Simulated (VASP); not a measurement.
SrO:

```xyz
8
Lattice="-3.7111 -0.0072 -0.0478 -0.0864 0.0560 -6.5500 -0.0143 -7.3816 0.0619" Properties=species:S:1:pos:R:3 pbc="T T T"
Sr   -1.9884   -5.3813   -4.8862
Sr   -1.9159   -1.9440   -5.1249
Sr   -1.8069   -5.5207   -1.6323
Sr   -2.1130   -1.6796   -1.7056
O     0.0437   -5.6369   -6.4162
O    -0.3223   -1.8807   -6.4870
O    -1.8060   -3.5098   -3.3955
O    -1.7066   -0.0242   -3.0290
```

| Item | Value |
| --- | --- |
| Program | VASP 6.6.1 |
| Task | relaxation of cell and atoms |
| Functional | PBE |
| Potentials or basis | VASP PAW PBE potentials, release 64 (Sr_sv, O) |
| Cutoff | 600 eV |
| k mesh | 4 × 2 × 2 |
| Occupations | gaussian, width 0.1 eV |
| Spin | no spin polarisation |

At the start: pressure 2.1 GPa; volume 22.42 Å³/atom.

**Question.** Where does the relaxation end?

**Answer.** Over 50 steps the energy falls by 534.8 meV/atom and the volume is 17.53 Å³/atom (-21.8 %); space group P1 (No. 1, to 0.1 Å) before, Fm-3m (No. 225, to 0.1 Å).

The path:
| step | energy change (eV) | largest force (eV/Å) | pressure (GPa) | volume (Å³) |
| --- | --- | --- | --- | --- |
| 1 | 0.0000 | 3.1587 | 2.14 | 179.39 |
| 3 | -0.7232 | 0.8579 | -3.10 | 187.74 |
| 5 | -1.0212 | 0.6350 | 1.00 | 172.57 |
| 7 | -1.1046 | 0.3093 | 0.20 | 173.18 |
| 9 | -1.1539 | 0.3709 | -0.62 | 175.64 |
| 11 | -1.2305 | 0.3733 | 0.54 | 172.13 |
| 13 | -1.2636 | 0.6653 | 1.90 | 168.12 |
| 15 | -1.2928 | 0.7224 | 1.86 | 167.77 |
| 17 | -1.3949 | 1.0012 | 1.65 | 165.82 |
| 19 | -1.4043 | 1.1448 | 1.57 | 164.79 |
| 21 | -1.6021 | 0.9864 | -1.09 | 167.30 |
| 23 | -1.6202 | 0.9365 | -2.01 | 168.18 |
| 25 | -1.8394 | 0.6891 | -0.35 | 160.66 |
| 27 | -1.8881 | 1.0146 | 1.05 | 155.62 |
| 29 | -2.2057 | 1.0084 | -0.32 | 153.87 |
| 31 | -2.2025 | 1.1199 | -0.56 | 153.22 |
| 33 | -2.5249 | 1.0168 | -0.19 | 148.82 |
| 35 | -3.1498 | 1.0262 | 1.75 | 143.94 |
| 37 | -3.7366 | 0.9868 | -2.96 | 149.37 |
| 39 | -3.9395 | 0.9008 | 0.67 | 141.43 |
| 41 | -4.1417 | 0.5941 | 0.49 | 140.03 |
| 43 | -4.2435 | 0.2418 | -1.22 | 142.24 |
| 45 | -4.2644 | 0.1501 | 0.49 | 139.55 |
| 47 | -4.2746 | 0.0848 | -0.05 | 140.24 |
| 49 | -4.2777 | 0.0418 | 0.04 | 140.11 |
| 50 | -4.2782 | 0.0216 | -0.05 | 140.25 |

Final structure:
```
CELL_PARAMETERS angstrom
-3.51579 -0.88363 0.47862
0.80573 0.75481 -6.26204
-1.83720 -7.01265 0.99631
ATOMIC_POSITIONS crystal
Sr 0.24856 0.75023 0.87529
Sr 0.24983 0.74977 0.37507
Sr 0.75131 0.25028 0.62490
Sr 0.75058 0.24977 0.12491
O 0.00048 0.00010 0.74978
O 0.99918 0.99981 0.25001
O 0.49992 0.49992 0.50011
O 0.50013 0.50013 0.99996
```

Caveat: the k points lie up to 0.52 Å⁻¹ apart in the final cell; the volume moved by over 15 % at a fixed basis, so the end points are rough.

Time and hardware: the PBE cell relaxation behind this (8 atoms in its input) took 52 min of wall time on one MPI rank of Intel Xeon 6975P-C (Granite Rapids). The command was `mpirun -np 1 vasp_std > vasp.out`. The host was shared with other jobs, which can slow a run.
